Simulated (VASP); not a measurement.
Here is a VASP 6.6.1 calculation.

File POSCAR:

```
N
1.0
    3.6290016496      0.0000000000      0.0000000000
   -1.8145008248      3.1428076190      0.0000000000
    0.0000000000      0.0000000000      5.8900000000
N
2
Direct
    0.3492426749      0.6984853499      0.2500000000
    0.6666666667      0.3333333333      0.7500000000
```

INCAR.step1

```
PREC = Accurate
ENCUT = 520
ISMEAR = 0
SIGMA = 0.05
LREAL = False
LASPH = True
NELM = 150
ISPIN = 2
MAGMOM = 3.2 3.2
NBANDS = 16
GGA = PE
ALGO = Normal
EDIFF = 1E-4
LWAVE = True
LCHARG = False
```

Contents of INCAR.step2:

```
PREC = Accurate
ENCUT = 520
EDIFF = 1E-6
ISMEAR = 0
SIGMA = 0.05
LREAL = False
LASPH = True
NELM = 150
ALGO = Normal
ISIF = 2
LWAVE = False
LCHARG = False
ISPIN = 2
MAGMOM = 3.2 3.2
LORBIT = 11
METAGGA = R2SCAN
LMIXTAU = True
NBANDS = 16
ISTART = 1
```

File KPOINTS:

```
regular mesh
0
Gamma
  6 6 4
```

Potentials or basis: VASP PAW PBE potentials, release 64 (N).

Run with:

```sh
$ cat potpaw_PBE.64/N/POTCAR > POTCAR
$ cp INCAR.step1 INCAR
$ mpirun -np 1 vasp_std > vasp.out
$ cp INCAR.step2 INCAR
$ mpirun -np 1 vasp_std > vasp.out
```

Question: Estimate the largest force.

Answer: 0.005 eV/Å.

Question: What does it give for the pressure?

Answer: 0.2 GPa.

Question: Predict the net moment.

Answer: 6.00 μB per cell.

Forces in eV/Å, atoms in the order of the input:
```
N    0.000 -0.005  0.000
N    0.000  0.005  0.000
```

Caveat: the cell differs from its parent crystal (+0.000) A along y and z); the nearest neighbours stand farther apart than a usual bond; the PAW data sets were made with another functional, which shifts forces and pressure a little.

Cost: the r2SCAN single point behind this (2 atoms in its input) took 6.5 min of wall time on one MPI rank of AMD EPYC 7R13. The host was shared with other jobs.
